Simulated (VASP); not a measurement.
BAs: single point with PBE-based screened hybrid with 40 % exact exchange

The system is BAs, a slab with vacuum.

```
B As
1.0
     3.36571    0.00000    0.00000
    -1.68285    2.91479    0.00000
     0.00000    0.00000   24.60000
B As
1 1
Cartesian
  0.0000 1.9432 8.1999
  1.6829 0.9716 8.2001
```

```yaml
Program: VASP 6.6.1
Task: single point
Functional: PBE-based screened hybrid with 40 % exact exchange
Potentials_or_basis: VASP PAW PBE potentials, release 64 (B, As)
Cutoff: 420 eV
k_mesh: 6 × 6 × 1
Occupations: gaussian, width 0.01 eV
Spin: no spin polarisation
Dipole_correction: yes
Grid_for_exact_exchange_PRECFOCK: Normal
Share_of_exact_exchange: 0.4
Further_INCAR_settings: ALGO = Normal; EDIFF = 1e-06; NBANDS = 11
Screening_parameter: 0.3 1/Å
```

* Band gap on the k mesh: 1.29 eV

Levels at points of the mesh, in eV from the valence-band top:
```tsv
k point	band 1	band 2	band 3	band 4	band 5	band 6	band 7	band 8
(0.00, 0.00, 0.00)	-16.20	-4.68	-2.04	-2.04	4.17	5.18	5.21	5.42
(0.50, 0.00, 0.00)	-13.26	-9.77	-4.36	-1.19	2.00	3.38	8.21	8.75
```

It took 5.3 min on 1 thread of Intel(R) Xeon(R) Platinum 8375C CPU @ 2.90GHz (Ice Lake), with other jobs on the host, peak memory 0.4 GiB.
